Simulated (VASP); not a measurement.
CuO, 4 atoms in the cell. Symmetry: Cccm, No. 66, orthorhombic system. Conventional cell: a = 3.141 Å, b = 4.669 Å, c = 5.177 Å, α = 90.00°, β = 90.00°, γ = 90.00°. Cu (site symmetry 2/m) has 4 O at 1.91 Å within 2.5 Å. O (site symmetry 222) has 4 Cu at 1.91 Å and 2 O at 2.59 Å within 2.6 Å. 

* Program: VASP 6.6.1
* Task: single point
* Functional: PBE
* Potentials or basis: VASP PAW PBE potentials, release 64 (Cu_sv_GW, O_h)
* Cutoff: 1340 eV
* k mesh: 9 × 9 × 5
* Occupations: fermi-dirac, width 0.05 eV
* Spin: no spin polarisation
* Dipole correction: no
* Further INCAR settings: ALGO = Normal; EDIFF = 1e-06; NBANDS = 33

Potentials or basis: VASP PAW PBE potentials, release 64 (Cu_sv_GW, O_h).

The run is started by

```sh
$ cat potpaw_PBE.64/Cu_sv_GW/POTCAR potpaw_PBE.64/O_h/POTCAR > POTCAR
$ mpirun -np 1 vasp_std > vasp.out
```

Hardware: 1 thread of Intel(R) Xeon(R) Platinum 8259CL CPU @ 2.50GHz (Skylake/Cascade Lake), with other jobs on the host.

Task: How long does it take, and how much memory?

Result: It took 7.6 min on 1 thread of Intel(R) Xeon(R) Platinum 8259CL CPU @ 2.50GHz (Skylake/Cascade Lake), with other jobs on the host, peak memory 0.54 GiB. Counts: scf iterations 14, k points 75.
